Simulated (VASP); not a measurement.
# NiO2 (Cmcm) in VASP: single point with PBEsol

Aim: the single point of NiO2 with PBEsol.

Everything below comes from runs of VASP 6.6.1. Logs are shortened: lines on timing, memory, paths and dates and some standing lists are left out, and cuts for length are marked.

## Step 1: The cell of the first run

Symmetry: Cmcm, No. 63, orthorhombic system. Conventional cell: a = 2.783 Å, b = 4.749 Å, c = 10.843 Å, α = 90.00°, β = 90.00°, γ = 90.00°. Ni (site symmetry 2/m) has 6 O at 1.84 to 1.85 Å within 2.4 Å. O (site symmetry m) has 3 Ni at 1.84 to 1.85 Å and 3 O at 2.45 to 2.46 Å within 2.5 Å.

## Step 2: Single point, PBEsol

File INCAR:

```
SYSTEM = NiO2
PREC = Accurate
ENCUT = 600
EDIFF = 1E-6
ISMEAR = 0
SIGMA = 0.05
LREAL = .FALSE.
LASPH = .TRUE.
NELM = 120
ALGO = Normal
ISIF = 2
LWAVE = .FALSE.
LCHARG = .FALSE.
GGA = PS
NBANDS = 31
GGA_COMPAT = .FALSE.
```

File KPOINTS:

```
Automatic mesh
0
G
  12 12 4
  0 0 0
```

File POSCAR:

```
NiO2
1.0
    2.7833395248      0.0000000000      0.0000000000
   -1.3916697624      2.3742860948      0.0000000000
    0.0000000000      0.0000000000     10.8430490062
Ni O
2 4
Direct
    0.0000000000      0.0000000000      0.0000000000
    0.0000000000      0.0000000000      0.5000000000
    0.6666666667      0.3333333333      0.0860929541
    0.6666666667      0.3333333333      0.4139070459
    0.3333333333      0.6666666667      0.9139070459
    0.3333333333      0.6666666667      0.5860929541
```

Potentials or basis: VASP PAW PBE potentials, release 64 (Ni, O).

The run is started by

```
cat potpaw_PBE.64/Ni/POTCAR potpaw_PBE.64/O/POTCAR > POTCAR
mpirun -np 1 vasp_std > vasp.out
```

OUTCAR:

```text
SYSTEM = NiO2
   PREC = Accurate
   ENCUT = 600
   EDIFF = 1E-6
   ISMEAR = 0
   LREAL = .FALSE.
   LASPH = .TRUE.
   NELM = 120
   ISIF = 2
   GGA = PS

 ion  position               nearest neighbor table
   1  0.000  0.000  0.000-   5 1.84   3 1.84   5 1.85   3 1.85   3 1.85   5 1.85
   2  0.000  0.000  0.500-   6 1.84   4 1.84   6 1.85   4 1.85   4 1.85   6 1.85
   3  0.667  0.333  0.086-   1 1.84   1 1.85   1 1.85
   4  0.667  0.333  0.414-   2 1.84   2 1.85   2 1.85
   5  0.333  0.667  0.914-   1 1.84   1 1.85   1 1.85
   6  0.333  0.667  0.586-   2 1.84   2 1.85   2 1.85

  Warning from LATTYP: Monoclinic adjustment (A1->A3, A2->A1, A3->A2)!
  LATTYP: Found a base centered orthorhombic cell.
 ALAT       =     2.7833395248
 B/A-ratio  =     1.7060700455
 C/A-ratio  =     3.8956975639

  Lattice vectors:

 A1 = (   1.3916697624,  -2.3742860948,   0.0000000000)
 A2 = (   1.3916697624,   2.3742860948,   0.0000000000)
 A3 = (   0.0000000000,   0.0000000000,  10.8430490062)

Analysis of symmetry for initial positions (statically):
=====================================================================
 Subroutine PRICEL returns:
 Original cell was already a primitive cell.

 Routine SETGRP: Setting up the symmetry group for a
 base centered orthorhombic supercell.

 Subroutine GETGRP returns: Found  8 space group operations
 (whereof  4 operations were pure point group operations)
 out of a pool of  8 trial point group operations.

The static configuration has the point symmetry C_2h.
 The point group associated with its full space group is D_2h.

Analysis of symmetry for dynamics (positions and initial velocities):
=====================================================================
 Subroutine PRICEL returns:
 Original cell was already a primitive cell.

 Routine SETGRP: Setting up the symmetry group for a
 base centered orthorhombic supercell.

 Subroutine GETGRP returns: Found  8 space group operations
 (whereof  4 operations were pure point group operations)
 out of a pool of  8 trial point group operations.

The dynamic configuration has the point symmetry C_2h.
 The point group associated with its full space group is D_2h.

 Subroutine INISYM returns: Found  8 space group operations
 (whereof  4 operations are pure point group operations),
 and found     1 'primitive' translations

----------------------------------------------------------------------------------------

                                     Primitive cell

  volume of cell :      71.6557

  direct lattice vectors                    reciprocal lattice vectors
     2.783339525  0.000000000  0.000000000     0.359280638  0.210589617  0.000000000
    -1.391669762  2.374286095  0.000000000     0.000000000  0.421179235  0.000000000
     0.000000000  0.000000000 10.843049006     0.000000000  0.000000000  0.092224982

  length of vectors
     2.783339525  2.752086334 10.843049006     0.416449953  0.421179235  0.092224982

  position of ions in fractional coordinates (direct lattice)
     0.000000000  0.000000000  0.000000000
     0.000000000  0.000000000  0.500000000
     0.666666667  0.333333333  0.086092954
     0.666666667  0.333333333  0.413907046
     0.333333333  0.666666667  0.913907046
     0.333333333  0.666666667  0.586092954

  ion indices of the primitive-cell ions
   primitive index   ion index
                 1           1
                 2           2
                 3           3
                 4           4
                 5           5
                 6           6

----------------------------------------------------------------------------------------

 KPOINTS: Automatic mesh

Automatic generation of k-mesh.
 Grid dimensions read from file:
 generate k-points for:   12   12    4

 Generating k-lattice:

  Cartesian coordinates                     Fractional coordinates (reciprocal lattice)
     0.029940053  0.017549135  0.000000000     0.083333333  0.000000000  0.000000000
     0.000000000  0.035098270  0.000000000     0.000000000  0.083333333  0.000000000
     0.000000000  0.000000000  0.023056246     0.000000000  0.000000000  0.250000000

  Length of vectors
     0.034704163  0.035098270  0.023056246

  Shift w.r.t. Gamma in fractional coordinates (k-lattice)
     0.000000000  0.000000000  0.000000000

 Subroutine IBZKPT returns following result:
 ===========================================

 Found    129 irreducible k-points:

 Following reciprocal coordinates:
            Coordinates               Weight
  0.000000  0.000000  0.000000      1.000000
  0.083333  0.000000  0.000000      4.000000
  0.166667  0.000000  0.000000      4.000000
  0.250000  0.000000  0.000000      4.000000
  0.333333  0.000000  0.000000      4.000000
  0.416667  0.000000  0.000000      4.000000
[... 16 lines left out ...]
  0.333333  0.166667  0.000000      4.000000
  0.416667  0.166667  0.000000      4.000000
 [... further k-points ...]
   k-points           NKPTS =    129   k-points in BZ     NKDIM =    129   number of bands    NBANDS=     31
   number of dos      NEDOS =    301   number of ions     NIONS =      6
   total plane-waves  NPLWV =  51840
   dimension x,y,z NGX =    24 NGY =   24 NGZ =   90
   dimension x,y,z NGXF=    48 NGYF=   48 NGZF=  180
   ions per type =               2   4
   NGX,Y,Z   is equivalent  to a cutoff of  14.33, 14.50, 13.80 a.u.
   NGXF,Y,Z  is equivalent  to a cutoff of  28.67, 29.00, 27.60 a.u.
 SYSTEM =  NiO2
   PREC   = accura    normal or accurate (medium, high low for compatibility)
   ISTART =      0    job   : 0-new  1-cont  2-samecut
   ICHARG =      2    charge: 1-file 2-atom 10-const
   ISPIN  =      1    spin polarized calculation?
   LNONCOLLINEAR =      F non collinear calculations
   LSORBIT =      F    spin-orbit coupling
   LASPH  =      T    aspherical Exc in radial PAW
   ENCUT  =  600.0 eV  44.10 Ry    6.64 a.u.   5.56  5.50 21.66*2*pi/ulx,y,z
   NELM   =    120;   NELMIN=  2; NELMDL= -5     # of ELM steps
   EDIFF  = 0.1E-05   stopping-criterion for ELM
   LREAL  =      F    real-space projection
   EDIFFG = 0.1E-04   stopping-criterion for IOM
   NSW    =      0    number of steps for IOM
   IBRION =     -1    ionic relax: 0-MD 1-quasi-New 2-CG
   NFREE  =      0    steps in history (QN), initial steepest desc. (CG)
   ISIF   =      2    stress and relaxation
   ISYM   =      2    0-nonsym 1-usesym 2-fastsym
   POTIM  = 0.5000    time-step for ionic-motion
   TEBEG  =    0.0;   TEEND  =   0.0 temperature during run
   PSTRESS=    0.0 pullay stress
   NELECT =      44.0000    total number of electrons
   NUPDOWN=      -1.0000    fix difference up-down
   EMIN   =  10.00;   EMAX   =-10.00  energy-range for DOS
   EFERMI =   0.00;   METHOD = LEGACY
   ISMEAR =     0;   SIGMA  =   0.05  broadening in eV -4-tet -1-fermi 0-gaus
   EFERMI_NEDOS =   21; number of points for ismear=-14 and -15
   IALGO  =     38    algorithm
   IMIX   =      4    mixing-type and parameters
     AMIX     =   0.40;   BMIX     =  1.00
     AMIX_MAG =   1.60;   BMIX_MAG =  1.00
  volume/ion in A,a.u.               =      11.94        80.59
  Fermi-wavevector in a.u.,A,eV,Ry     =   1.391475  2.629507 26.343648  1.936204
  Thomas-Fermi vector in A             =   2.515311
   LORBIT       =      0    0 simple, 1 ext, 2 COOP (PROOUT), +10 PAW based schemes
   GGA     = PS    functional components
   LHFCALC =     F    Hartree Fock is set to
   AEXX    =    0.0000 exact exchange contribution
   IVDW    =     0    specifies the selected vdW correction
   LEPSILON=     F    determine dielectric tensor
   LRPA    =     F    only Hartree local field effects (RPA)
 non-spin polarized calculation
 Gauss-broadening in eV      SIGMA  =   0.05
  energy-cutoff  :      600.00
  volume of cell :       71.66
 maximum number of plane-waves:      2443
 NGX is ok and might be reduce to    24

 number of electron      44.0000013 magnetization

 Free energy of the ion-electron system (eV)
  ---------------------------------------------------
  ext. energy  EPLUGINS =         0.00000000
  ---------------------------------------------------
  free energy    TOTEN  =       -37.49783472 eV

  energy without entropy =      -37.49783472  energy(sigma->0) =      -37.49783472

 E-fermi :   1.5130     XC(G=0):  -9.8295

 val. band max:        1.2178590007   @ k =   0.0833   0.0833   0.0000
 cond. band min:       2.3745949576   @ k =   0.2500   0.0000   0.0000
 fundamental gap:      1.1567359569
 Fermi energy:         1.5129735773

 k-point     1 :       0.0000    0.0000    0.0000
  band No.  band energies     occupation
      1     -18.5333      2.00000
      2     -18.5191      2.00000
      3     -16.0179      2.00000
      4     -15.9886      2.00000
      5      -4.4955      2.00000
      6      -4.4940      2.00000
[... 23 lines left out ...]
     30      12.4085      0.00000
     31      13.4888      0.00000

 k-point     2 :       0.0833    0.0000    0.0000
  band No.  band energies     occupation
      1     -18.4364      2.00000
      2     -18.4223      2.00000
      3     -16.0211      2.00000
      4     -15.9929      2.00000
      5      -4.5528      2.00000
      6      -4.5381      2.00000
[... 23 lines left out ...]
     30      12.7496      0.00000
     31      13.8296      0.00000

 k-point     3 :       0.1667    0.0000    0.0000
  band No.  band energies     occupation
      1     -18.1596      2.00000
      2     -18.1458      2.00000
      3     -16.0338      2.00000
      4     -16.0089      2.00000
      5      -4.6829      2.00000
      6      -4.6425      2.00000
[... 703 lines left out ...]
     30      15.3664      0.00000
     31      15.9351      0.00000

 k-point    24 :       0.4167    0.1667    0.0000
  band No.  band energies     occupation
      1     -16.4671      2.00000
      2     -16.4558      2.00000
      3     -16.3508      2.00000
      4     -16.3392      2.00000
      5      -5.2812      2.00000
      6      -5.2525      2.00000
[... 23 lines left out ...]
     30      15.1838      0.00000
     31      15.5293      0.00000

 [... further k-points ...]

------------------------ aborting loop because EDIFF is reached ----------------------------------------

  FORCE on cell =-STRESS in cart. coord.  units (eV):
  Direction    XX          YY          ZZ          XY          YZ          ZX
  --------------------------------------------------------------------------------------
  -------------------------------------------------------------------------------------
  Total        1.1201221      2.8599096      0.8388464      0.0000000      0.0000000      0.0000000
  in kB       25.0452462     63.9458300     18.7560917      0.0000000      0.0000000      0.0000000
  external PRESSURE =      35.9157226 kB  Pullay stress =       0.0000000 kB

 VOLUME and BASIS-vectors are now :
 -----------------------------------------------------------------------------
  energy-cutoff  :      600.00
  volume of cell :       71.66
      direct lattice vectors                 reciprocal lattice vectors
     2.783339525  0.000000000  0.000000000     0.359280638  0.210589617  0.000000000
    -1.391669762  2.374286095  0.000000000     0.000000000  0.421179235  0.000000000
     0.000000000  0.000000000 10.843049006     0.000000000  0.000000000  0.092224982

 POSITION                                       TOTAL-FORCE (eV/Angst)
 -----------------------------------------------------------------------------------
      0.00000      0.00000      0.00000         0.000000      0.000000      0.000000
      0.00000      0.00000      5.42152        -0.000000      0.000000      0.000000
      1.39167      0.79143      0.93351         0.000000     -0.093939      0.260789
      1.39167      0.79143      4.48801         0.000000     -0.093939     -0.260789
     -0.00000      1.58286      9.90954        -0.000000      0.093939     -0.260789
     -0.00000      1.58286      6.35503        -0.000000      0.093939      0.260789
 -----------------------------------------------------------------------------------
    total drift:                               -0.000000      0.000000      0.000000

  FREE ENERGIE OF THE ION-ELECTRON SYSTEM (eV)
  ---------------------------------------------------
  free  energy   TOTEN  =       -37.4978347184 eV

  energy  without entropy=      -37.4978347184  energy(sigma->0) =      -37.49783472
```

It took 7.9 min on 1 thread of Oxide Virtual Turin-like, shared host; peak memory 0.38 GiB.

What came out:

| Quantity | Value |
| --- | --- |
| Free energy | -37.4978 eV |
| Pressure | 3.6 GPa |
| Largest force | 0.277 eV/Å |
| Band gap on the k mesh | 1.16 eV (least direct gap 1.41 eV) |

Forces in eV/Å, atoms in the order of the input:
```
Ni   0.000  0.000  0.000
Ni   0.000  0.000  0.000
O    0.000 -0.094  0.261
O    0.000 -0.094 -0.261
O    0.000  0.094 -0.261
O    0.000  0.094  0.261
```

Stress tensor (GPa, compression positive):
```
2.50 0.00 0.00
0.00 6.39 0.00
0.00 0.00 1.88
```

Levels at points of the mesh, in eV from the valence-band top:
```tsv
k point	band 20	band 21	band 22	band 23	band 24	band 25
(0.00, 0.00, 0.00)	-0.97	-0.23	-0.08	2.40	2.41	2.45
(0.50, 0.00, 0.00)	-1.64	-1.03	-1.00	1.68	1.80	2.32
(0.00, 0.50, 0.00)	-1.66	-0.97	-0.94	1.74	1.86	2.27
(0.00, 0.00, 0.50)	-0.98	-0.14	-0.14	2.40	2.40	2.45
(0.50, 0.00, 0.50)	-1.64	-1.01	-1.01	1.74	1.74	2.33
(0.00, 0.50, 0.50)	-1.66	-0.96	-0.96	1.80	1.80	2.28
```

Caveat: the cell stands under pressure; the PAW data sets were made with another functional, which shifts forces and pressure a little; the run has no spin polarisation. Spin polarisation is off, so any magnetic state and its effect on volume and gap are missing.
